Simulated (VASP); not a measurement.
# SiO2 in VASP: further runs

The runs below take SiO2 through relaxation of cell and atoms, single point, with PBE.

All numbers are computed with VASP 6.6.1; they aren't measurements. Logs are shortened: lines on timing, memory, paths and dates and some standing lists are left out, and cuts for length are marked.

## (1) The cell of the first run

The structure is tetragonal, space group I-42d (No. 122). The conventional cell has a = 5.027 Å, b = 5.027 Å, c = 7.379 Å, α = 90.00°, β = 90.00°, γ = 90.00°. Si (site symmetry -4) has 4 O at 1.63 Å within 2.2 Å. Within 2.2 Å of O (site symmetry 2) lie 2 Si at 1.63 Å.

## (2) Relaxation of cell and atoms, PBE

Input file INCAR:

```
SYSTEM = SiO2
ALGO = Normal
EDIFF = 1E-7
EDIFFG = -0.01
ENCUT = 600
GGA = PE
IBRION = 2
ISIF = 3
ISMEAR = 0
LASPH = .TRUE.
LCHARG = .FALSE.
LREAL = .FALSE.
LWAVE = .FALSE.
NELM = 60
NSW = 100
PREC = Accurate
SIGMA = 0.02
```

Input file KPOINTS:

```
k-points
0
G
  6 6 6
  0 0 0
```

Input file POSCAR:

```
SiO2
1.0
   -2.5137467048      2.5137467048      3.6894593404
    2.5137467048     -2.5137467048      3.6894593404
    2.5137467048      2.5137467048     -3.6894593404
Si O
2 4
Direct
    0.0000000000      0.0000000000      0.0000000000
    0.7500000000      0.2500000000      0.5000000000
    0.9668890694      0.6250000000      0.8418890694
    0.3750000000      0.2168890694      0.3418890694
    0.7831109306      0.1250000000      0.1581109306
    0.8750000000      0.0331109306      0.6581109306
```

Potentials or basis: VASP PAW PBE potentials, release 64 (Si, O).

Run with:

```
$ cat potpaw_PBE.64/Si/POTCAR potpaw_PBE.64/O/POTCAR > POTCAR
$ mpirun -np 1 vasp_std > vasp.out
```

OUTCAR:

```text
SYSTEM = SiO2
   EDIFF = 1E-7
   EDIFFG = -0.01
   ENCUT = 600
   GGA = PE
   IBRION = 2
   ISIF = 3
   ISMEAR = 0
   LASPH = .TRUE.
   LREAL = .FALSE.
   NELM = 60
   NSW = 100
   PREC = Accurate

 ion  position               nearest neighbor table
   1  0.000  0.000  0.000-   5 1.63   6 1.63   3 1.63   4 1.63   2 3.12   2 3.12   2 3.12   2 3.12

   2  0.750  0.250  0.500-   5 1.63   6 1.63   3 1.63   4 1.63   1 3.12   1 3.12   1 3.12   1 3.12

   3  0.967  0.625  0.842-   1 1.63   2 1.63
   4  0.375  0.217  0.342-   1 1.63   2 1.63
   5  0.783  0.125  0.158-   1 1.63   2 1.63
   6  0.875  0.033  0.658-   1 1.63   2 1.63

  LATTYP: Found a body centered tetragonal cell.
 ALAT       =     5.0274934096
 C/A-ratio  =     1.4677132479

  Lattice vectors:

 A1 = (  -2.5137467048,   2.5137467048,   3.6894593404)
 A2 = (   2.5137467048,  -2.5137467048,   3.6894593404)
 A3 = (   2.5137467048,   2.5137467048,  -3.6894593404)

Analysis of symmetry for initial positions (statically):
=====================================================================
 Subroutine PRICEL returns:
 Original cell was already a primitive cell.

 Routine SETGRP: Setting up the symmetry group for a
 body centered tetragonal supercell.

 Subroutine GETGRP returns: Found  8 space group operations
 (whereof  4 operations were pure point group operations)
 out of a pool of 16 trial point group operations.

The static configuration has the point symmetry S_4 .
 The point group associated with its full space group is D_2d.

Analysis of symmetry for dynamics (positions and initial velocities):
=====================================================================
 Subroutine PRICEL returns:
 Original cell was already a primitive cell.

 Routine SETGRP: Setting up the symmetry group for a
 body centered tetragonal supercell.

 Subroutine GETGRP returns: Found  8 space group operations
 (whereof  4 operations were pure point group operations)
 out of a pool of 16 trial point group operations.

The dynamic configuration has the point symmetry S_4 .
 The point group associated with its full space group is D_2d.

 Subroutine INISYM returns: Found  8 space group operations
 (whereof  4 operations are pure point group operations),
 and found     1 'primitive' translations

----------------------------------------------------------------------------------------

                                     Primitive cell

  volume of cell :      93.2536

  direct lattice vectors                    reciprocal lattice vectors
    -2.513746705  2.513746705  3.689459340     0.000000000  0.198906278  0.135521212
     2.513746705 -2.513746705  3.689459340     0.198906278  0.000000000  0.135521212
     2.513746705  2.513746705 -3.689459340     0.198906278  0.198906278  0.000000000

  length of vectors
     5.123471013  5.123471013  5.123471013     0.240685908  0.240685908  0.281295955

  position of ions in fractional coordinates (direct lattice)
     0.000000000  0.000000000  0.000000000
     0.750000000  0.250000000  0.500000000
     0.966889069  0.625000000  0.841889069
     0.375000000  0.216889069  0.341889069
     0.783110931  0.125000000  0.158110931
     0.875000000  0.033110931  0.658110931

  ion indices of the primitive-cell ions
   primitive index   ion index
                 1           1
                 2           2
                 3           3
                 4           4
                 5           5
                 6           6

----------------------------------------------------------------------------------------

 KPOINTS: k-points

Automatic generation of k-mesh.
 Grid dimensions read from file:
 generate k-points for:    6    6    6

 Generating k-lattice:

  Cartesian coordinates                     Fractional coordinates (reciprocal lattice)
     0.000000000  0.033151046  0.022586869     0.166666667  0.000000000  0.000000000
     0.033151046  0.000000000  0.022586869     0.000000000  0.166666667  0.000000000
     0.033151046  0.033151046  0.000000000     0.000000000  0.000000000  0.166666667

  Length of vectors
     0.040114318  0.040114318  0.046882659

  Shift w.r.t. Gamma in fractional coordinates (k-lattice)
     0.000000000  0.000000000  0.000000000

 Subroutine IBZKPT returns following result:
 ===========================================

 Found     30 irreducible k-points:

 Following reciprocal coordinates:
            Coordinates               Weight
  0.000000  0.000000  0.000000      1.000000
  0.166667 -0.000000  0.000000      8.000000
  0.333333 -0.000000  0.000000      8.000000
  0.500000 -0.000000  0.000000      4.000000
  0.166667  0.166667  0.000000      8.000000
  0.333333  0.166667  0.000000     16.000000
[... 16 lines left out ...]
 -0.333333 -0.333333  0.166667      8.000000
 -0.166667 -0.333333  0.166667      8.000000
 [... further k-points ...]
   k-points           NKPTS =     30   k-points in BZ     NKDIM =     30   number of bands    NBANDS=     20
   number of dos      NEDOS =    301   number of ions     NIONS =      6
   total plane-waves  NPLWV =  74088
   dimension x,y,z NGX =    42 NGY =   42 NGZ =   42
   dimension x,y,z NGXF=    84 NGYF=   84 NGZF=   84
   ions per type =               2   4
   NGX,Y,Z   is equivalent  to a cutoff of  13.63, 13.63, 13.63 a.u.
   NGXF,Y,Z  is equivalent  to a cutoff of  27.26, 27.26, 27.26 a.u.
 SYSTEM =  SiO2
   PREC   = accura    normal or accurate (medium, high low for compatibility)
   ISTART =      0    job   : 0-new  1-cont  2-samecut
   ICHARG =      2    charge: 1-file 2-atom 10-const
   ISPIN  =      1    spin polarized calculation?
   LNONCOLLINEAR =      F non collinear calculations
   LSORBIT =      F    spin-orbit coupling
   LASPH  =      T    aspherical Exc in radial PAW
   ENCUT  =  600.0 eV  44.10 Ry    6.64 a.u.  10.23 10.23 10.23*2*pi/ulx,y,z
   NELM   =     60;   NELMIN=  2; NELMDL= -5     # of ELM steps
   EDIFF  = 0.1E-06   stopping-criterion for ELM
   LREAL  =      F    real-space projection
   EDIFFG = -.1E-01   stopping-criterion for IOM
   NSW    =    100    number of steps for IOM
   IBRION =      2    ionic relax: 0-MD 1-quasi-New 2-CG
   NFREE  =      1    steps in history (QN), initial steepest desc. (CG)
   ISIF   =      3    stress and relaxation
   ISYM   =      2    0-nonsym 1-usesym 2-fastsym
   POTIM  = 0.5000    time-step for ionic-motion
   TEBEG  =    0.0;   TEEND  =   0.0 temperature during run
   PSTRESS=    0.0 pullay stress
   NELECT =      32.0000    total number of electrons
   NUPDOWN=      -1.0000    fix difference up-down
   EMIN   =  10.00;   EMAX   =-10.00  energy-range for DOS
   EFERMI =   0.00;   METHOD = LEGACY
   ISMEAR =     0;   SIGMA  =   0.02  broadening in eV -4-tet -1-fermi 0-gaus
   EFERMI_NEDOS =   21; number of points for ismear=-14 and -15
   IALGO  =     38    algorithm
   IMIX   =      4    mixing-type and parameters
     AMIX     =   0.40;   BMIX     =  1.00
     AMIX_MAG =   1.60;   BMIX_MAG =  1.00
  volume/ion in A,a.u.               =      15.54       104.88
  Fermi-wavevector in a.u.,A,eV,Ry     =   1.146136  2.165883 17.872997  1.313628
  Thomas-Fermi vector in A             =   2.282822
   LORBIT       =      0    0 simple, 1 ext, 2 COOP (PROOUT), +10 PAW based schemes
   GGA     = PE    functional components
   LHFCALC =     F    Hartree Fock is set to
   AEXX    =    0.0000 exact exchange contribution
   IVDW    =     0    specifies the selected vdW correction
   LEPSILON=     F    determine dielectric tensor
   LRPA    =     F    only Hartree local field effects (RPA)
 conjugate gradient relaxation of ions
 non-spin polarized calculation
 Gauss-broadening in eV      SIGMA  =   0.02
  energy-cutoff  :      600.00
  volume of cell :       93.25
 maximum number of plane-waves:      3130
 NGX is ok and might be reduce to    42
   NGX = 21   NGY = 21   NGZ = 21

--------------------------------------- Ionic step        1  -------------------------------------------

 number of electron      32.0000004 magnetization

 Free energy of the ion-electron system (eV)
  ---------------------------------------------------
  ext. energy  EPLUGINS =         0.00000000
  ---------------------------------------------------
  free energy    TOTEN  =       -47.50770106 eV

  energy without entropy =      -47.50770106  energy(sigma->0) =      -47.50770106

------------------------ aborting loop because EDIFF is reached ----------------------------------------

  FORCE on cell =-STRESS in cart. coord.  units (eV):
  Direction    XX          YY          ZZ          XY          YZ          ZX
  --------------------------------------------------------------------------------------
  -------------------------------------------------------------------------------------
  Total       -0.0735092     -0.0735092     -0.0711427      0.0000000      0.0000000      0.0000000
  in kB       -1.2629507     -1.2629507     -1.2222919      0.0000000      0.0000000      0.0000000
  external PRESSURE =      -1.2493978 kB  Pullay stress =       0.0000000 kB
[... 65 lines left out ...]
  energy  without entropy=      -47.5076815850  energy(sigma->0) =      -47.50768158

--------------------------------------- Ionic step        3  -------------------------------------------

 number of electron      32.0000004 magnetization

 Free energy of the ion-electron system (eV)
  ---------------------------------------------------
  ext. energy  EPLUGINS =         0.00000000
  ---------------------------------------------------
  free energy    TOTEN  =       -47.50773352 eV

  energy without entropy =      -47.50773352  energy(sigma->0) =      -47.50773352

 E-fermi :  -0.5092     XC(G=0):  -8.0064

 val. band max:       -0.6396820524   @ k =   0.0000   0.0000   0.0000
 cond. band min:       5.0979000254   @ k =   0.0000   0.0000   0.0000
 fundamental gap:      5.7375820779
 Fermi energy:        -0.5092235813

 k-point     1 :       0.0000    0.0000    0.0000
  band No.  band energies     occupation
      1     -19.7457      2.00000
      2     -17.7438      2.00000
      3     -17.7438      2.00000
      4     -17.6890      2.00000
      5      -9.8772      2.00000
      6      -6.1311      2.00000
[... 12 lines left out ...]
     19       9.5844      0.00000
[... 513 lines left out ...]
      4     -17.7469      2.00000
      5      -9.1369      2.00000
      6      -6.4591      2.00000
[... 12 lines left out ...]
     19       9.1337      0.00000
     20       9.5866      0.00000

 [... further k-points ...]

------------------------ aborting loop because EDIFF is reached ----------------------------------------

  FORCE on cell =-STRESS in cart. coord.  units (eV):
  Direction    XX          YY          ZZ          XY          YZ          ZX
  --------------------------------------------------------------------------------------
  -------------------------------------------------------------------------------------
  Total        0.0027919      0.0027919      0.0030393      0.0000000     -0.0000000      0.0000000
  in kB        0.0480051      0.0480051      0.0522586      0.0000000     -0.0000000      0.0000000
  external PRESSURE =       0.0494230 kB  Pullay stress =       0.0000000 kB
[... 21 lines left out ...]
  FREE ENERGIE OF THE ION-ELECTRON SYSTEM (eV)
  ---------------------------------------------------
  free  energy   TOTEN  =       -47.5077335231 eV

  energy  without entropy=      -47.5077335231  energy(sigma->0) =      -47.50773352

 reached required accuracy - stopping structural energy minimisation
```

It took 69 s on 1 thread of Intel Xeon 6975P-C (Granite Rapids), shared host; peak memory 0.28 GiB.

Results:

```yaml
Free_energy: -47.5077 eV
Relaxed_volume: 15.53 Å³/atom
Relaxed_cell: a = 5.122 Å, b = 5.122 Å, c = 5.122 Å, α = 121.24°, β = 121.24°, γ = 87.87°
Space_group_after_relaxing_to_0.1_Å: I-42d (No. 122)
Energy_gained_by_relaxing: 0.0 meV/atom
Ionic_steps: 3
Pressure_after_relaxing: 0.0 GPa
Band_gap_on_the_k_mesh: 5.74 eV
```

Final structure:
```
CELL_PARAMETERS angstrom
-2.51308 2.51308 3.68851
2.51308 -2.51308 3.68851
2.51308 2.51308 -3.68851
ATOMIC_POSITIONS crystal
Si 0.00000 0.00000 0.00000
Si 0.75000 0.25000 0.50000
O 0.96685 0.62500 0.84185
O 0.37500 0.21685 0.34185
O 0.78315 0.12500 0.15815
O 0.87500 0.03315 0.65815
```

Levels at points of the mesh, in eV from the valence-band top:
```
           k point  band 12  band 13  band 14  band 15  band 16  band 17  band 18  band 19  band 20
(0.00, 0.00, 0.00)    -1.60    -1.56    -0.65     0.00     0.00     5.74     8.72    10.22    10.27
(0.50, 0.00, 0.00)    -1.61    -1.49    -0.79    -0.52    -0.13     7.94     8.83     9.58    10.02
(0.50, 0.50, 0.00)    -2.06    -0.98    -0.98    -0.36    -0.36     8.90     8.90    10.03    10.03
(0.50, 0.50, 0.50)    -2.06    -1.43    -1.43    -0.34    -0.34     8.73     8.73    10.20    10.20
```

A k mesh can miss the band edges.

[end of part 1 of 2]
